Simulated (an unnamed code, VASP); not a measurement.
# ScGaSI2 in VASP and in the unnamed code

The input INCAR:

```
  PREC = Accurate
  ENCUT = 500
  EDIFF = 1E-7
  ISMEAR = 0
  SIGMA = 0.1
  LREAL = False
  LASPH = True
  NELM = 120
  ALGO = Normal
  ISIF = 3
  LWAVE = False
  LCHARG = False
  GGA = PE
  IBRION = 2
  NSW = 90
  EDIFFG = -0.04
  GGA_COMPAT = False
  NELMIN = 4
```

Contents of KPOINTS:

```
Automatic mesh
0
Gamma
  4 4 4
```

File POSCAR:

```
ScGaSI2
1.0
    4.4594145700      0.0000000000      0.0000000000
    0.0000000000      4.4594145700      0.0000000000
    0.0000000000      0.0000000000      4.4594145700
Sc Ga S I
1 1 1 2
Direct
    0.5000000000      0.5000000000      0.5000000000
    0.0000000000      0.0000000000      0.0000000000
    0.0000000000      0.0000000000      0.5000000000
    0.5000000000      0.0000000000      0.0000000000
    0.0000000000      0.5000000000      0.0000000000
```

Input for the unnamed code:

```yaml
crystal:
  lattice:
    - [4.45941457, 0.0, 0.0]
    - [0.0, 4.45941457, 0.0]
    - [0.0, 0.0, 4.45941457]
  atoms:
    - { symbol: Sc, position: [0.5, 0.5, 0.5] }
    - { symbol: Ga, position: [0.0, 0.0, 0.0] }
    - { symbol: S, position: [0.0, 0.0, 0.5] }
    - { symbol: I, position: [0.5, 0.0, 0.0] }
    - { symbol: I, position: [0.0, 0.5, 0.0] }
basis:
  ecutwfc: 420
kpoints:
  mp_grid: { grid: [4, 4, 4] }
hamiltonian:
  xc: pbe
scf:
  occupations: { method: gaussian, width: 0.1 }
  lower_state_search: "off"
output:
  forces: true
  stress: true
  eigenvalues: true
relax:
  adjacent_minimum: "off"
  f_tol: 0.04
  max_steps: 70
  cell: { stress_tol: 0.4 }
```

Alike in both runs: task relaxation of cell and atoms; functional PBE; k mesh 4 × 4 × 4; occupations gaussian, width 0.1 eV; no spin polarisation.

|  | VASP | unnamed code |
| --- | --- | --- |
| version | VASP 6.6.1 | unnamed code |
| potentials or method | VASP PAW PBE potentials, release 64 (Sc_sv, Ga_d, S, I), cutoff 500 eV | scalar-relativistic, plane waves, PAW |
| valence electrons in the cell | 44 | 64 |

```csv
,VASP,unnamed code,unnamed code less VASP
"gap on the k mesh at the Fermi level, each at its own relaxed structure (eV)",none,none,-
relaxed volume (Å³/atom),29.37,29.32,-0.048
relaxed length of the cell vector where the two differ most in proportion (Å),4.625,4.643,+0.0184
```

A gap of «none» marks a metal or a gap that the smearing closes. VASP's potentials hold 44 valence electrons a cell and the unnamed code's 64, so a difference there can come from the potentials and not from the codes.

Neither program's run includes spin-orbit coupling. Noted on VASP's run: the volume moved by over 15 %.

Wall times: PBE cell relaxation in the unnamed code, 33 s on one thread of Intel Xeon 6975P-C (Granite Rapids). The hosts were shared, so the times are rough. The unnamed code was a development build.
